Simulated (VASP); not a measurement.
Crystal: Gd.

```xyz
2
Lattice="3.6360 0.0000 0.0000 -1.8180 3.1489 0.0000 0.0000 0.0000 5.7826" Properties=species:S:1:pos:R:3 pbc="T T T"
Gd    0.0000    2.0992    1.4457
Gd    1.8180    1.0496    4.3369
```

```yaml
Program: VASP 6.6.1
Task: relaxation of cell and atoms
Functional: PBEsol
Potentials_or_basis: VASP PAW PBE potentials, release 64 (Gd)
Cutoff: 600 eV
k_mesh: 7 × 7 × 4
Occupations: fermi-dirac, width 0.02 eV
Spin: collinear spin, ferromagnetic start
Starting_moments: "[7.0, 7.0] μB"
```

At the start: pressure -2.0 GPa; volume 33.10 Å³/atom.

Problem. How do energy, volume and symmetry change on relaxing?

Solution. Over 6 steps the energy falls by 11.5 meV/atom and the volume is 31.17 Å³/atom (-5.8 %); space group P6_3/mmc (No. 194, to 0.1 Å) before and after; moment 15.26 μB per cell.

Step by step:
| step | energy change (eV) | largest force (eV/Å) | pressure (GPa) | volume (Å³) |
| --- | --- | --- | --- | --- |
| 1 | 0.0000 | 0.0000 | -2.04 | 66.21 |
| 2 | -0.0230 | 0.0000 | 0.11 | 62.26 |
| 3 | -0.0230 | 0.0000 | -0.14 | 62.48 |
| 4 | -0.0230 | 0.0000 | 0.00 | 62.35 |
| 5 | -0.0230 | 0.0000 | 0.01 | 62.35 |
| 6 | -0.0230 | 0.0000 | 0.02 | 62.34 |

Final structure:
```xyz
2
Lattice="3.5671 0.0000 0.0000 -1.7835 3.0892 0.0000 0.0000 0.0000 5.6577" Properties=species:S:1:pos:R:3 pbc="T T T"
Gd    0.0000    2.0594    1.4144
Gd    1.7835    1.0297    4.2433
```

Caveat: the PAW data sets were made with another functional, which shifts forces and pressure a little; semilocal functionals describe open f shells poorly, which spoils levels, moments and volumes.

Timing: the PBEsol cell relaxation behind this (2 atoms in its input) took 12 min (wall time) on one MPI rank of Intel Xeon Platinum 8488C (Sapphire Rapids). Launch command: `mpirun -np 1 vasp_std > vasp.out`. The host was shared, so the time is rough.
